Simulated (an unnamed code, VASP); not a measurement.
One calculation of CsSnI3, two programs

```xyz
5
Lattice="6.4088 0.0000 0.0000 0.0000 6.4088 0.0000 0.0000 0.0000 6.4088" Properties=species:S:1:pos:R:3 pbc="T T T"
Cs    0.0000    0.0000    0.0000
Sn    3.2044    3.2044    3.2044
I     0.0000    3.2044    3.2044
I     3.2044    0.0000    3.2044
I     3.2044    3.2044    0.0000
```

Change from the starting cell: equal strain along all axes, cell held, atoms relaxed: +2.0 %.

Alike in both runs: task single point; functional PBE; k mesh 6 × 6 × 6; occupations gaussian, width 0.02 eV; no spin polarisation.

|  | VASP | unnamed code |
| --- | --- | --- |
| version | VASP 6.6.1 | unnamed code |
| potentials or method | VASP PAW PBE potentials, release 64 (Cs_sv, Sn_d, I) | scalar-relativistic, plane waves, PAW |
| plane-wave cutoff (eV) | 520 | 420 |
| valence electrons in the cell | 44 | 74 |

```csv
,VASP,unnamed code,unnamed code less VASP
gap on the k mesh at the Fermi level (eV),0.70,0.71,+0.005
least direct gap on the mesh (eV),0.70,0.71,+0.005
pressure (GPa),-0.8,-0.8,+0.01
```

With one functional, cell and mesh, what is left measures potentials, basis and numerics. VASP's potentials hold 44 valence electrons a cell and the unnamed code's 74, so a difference there can come from the potentials and not from the codes.

Spin-orbit coupling is off throughout.

How long it took:

|  | VASP | unnamed code |
| --- | --- | --- |
| wall time | not given | 11 s |
| run on | 1 core | 1 thread |
| processor | Intel Xeon 6975P-C (Granite Rapids) | Arm Neoverse V2 |
| launch command | `mpirun -np 1 vasp_std > vasp.out` | `dft run input.yaml --threads 1 --pin off --max-ram 2560MiB --backend cpu --events-out ev --progress --plain --runs-dir out` |

Each run was timed once on a host shared with other jobs, which can slow it. A run may also have computed things that aren't shown. The unnamed code was a development build. These times show the scale of the cost.
